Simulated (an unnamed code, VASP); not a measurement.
**W in VASP and in the unnamed code**

INCAR

```
PREC     = Accurate       # precision mode
ENCUT    = 520            # plane-wave cutoff, eV
EDIFF    = 1E-6           # SCF threshold, eV
ISMEAR   = 0              # smearing method
SIGMA    = 0.15           # smearing width, eV
LREAL    = False          # projectors in reciprocal space
LASPH    = True           # aspherical terms in the spheres
NELM     = 80             # most SCF steps
ALGO     = Fast           # electronic algorithm
ISIF     = 2              # what is computed and relaxed
LWAVE    = False          # write WAVECAR
LCHARG   = False          # write CHGCAR
NBANDS   = 13             # bands
```

The input KPOINTS:

```
regular mesh
0
Gamma
  20 20 20
```

The input POSCAR:

```
W
1.0
   -1.4112702291      1.5210356913      1.5210356913
    1.5210356913     -1.4112702291      1.5210356913
    1.5210356913      1.5210356913     -1.4112702291
W
1
Direct
    0.0000000000      0.0000000000      0.0000000000
```

Input for the unnamed code:

```yaml
crystal:
  lattice:
    - [-1.4112702291, 1.5210356913, 1.5210356913]
    - [1.5210356913, -1.4112702291, 1.5210356913]
    - [1.5210356913, 1.5210356913, -1.4112702291]
  atoms:
    - { symbol: W, position: [0.0, 0.0, 0.0] }
basis:
  ecutwfc: 420
kpoints:
  mp_grid: { grid: [20, 20, 20] }
hamiltonian:
  xc: lda
  pseudopotentials: { kind: paw, paw: { folder: soft_1 } }
scf:
  occupations: { method: gaussian, width: 0.15 }
output:
  forces: true
  stress: true
  eigenvalues: true
```

Change from the starting cell: equal engineering shear yz, xz and xy +0.0700, equal normal strain along x, y and z -0.0300.

Alike in both runs: task single point; functional LDA; k mesh 20 × 20 × 20; occupations gaussian, width 0.15 eV; no spin polarisation.

|  | VASP | unnamed code |
| --- | --- | --- |
| version | VASP 6.6.1 | unnamed code |
| potentials or method | VASP PAW LDA potentials, release 64 (W_sv), cutoff 520 eV | scalar-relativistic, plane waves, PAW |
| valence electrons in the cell | 14 | 14 |

```tsv
	VASP	unnamed code	unnamed code less VASP
gap on the k mesh at the Fermi level (eV)	none	none	-
pressure (GPa)	44.6	41.6	-3.01
traceless stress, the component that is largest in VASP (GPa)	-12.30	-12.06	+0.233
```

LDA's correlation is that of Perdew and Zunger in VASP and of Perdew and Wang (1992) in the unnamed code. A gap of «none» marks a metal or a gap that the smearing closes. Both programs put the cell under a high pressure, so it lies far from rest at this level.

Neither program's run includes spin-orbit coupling.

Cost of the runs:

- unnamed code: 7.8 s of wall time on 1 thread of an Arm Neoverse V1, started by `dft run input.yaml --threads 1 --pin off --max-ram 2048MiB --backend cpu --events-out ev --progress --plain --runs-dir out`.

Each time is that of a single run on a host shared with other jobs, which can slow it. A run may also have computed things that aren't shown. The unnamed code was a development build.
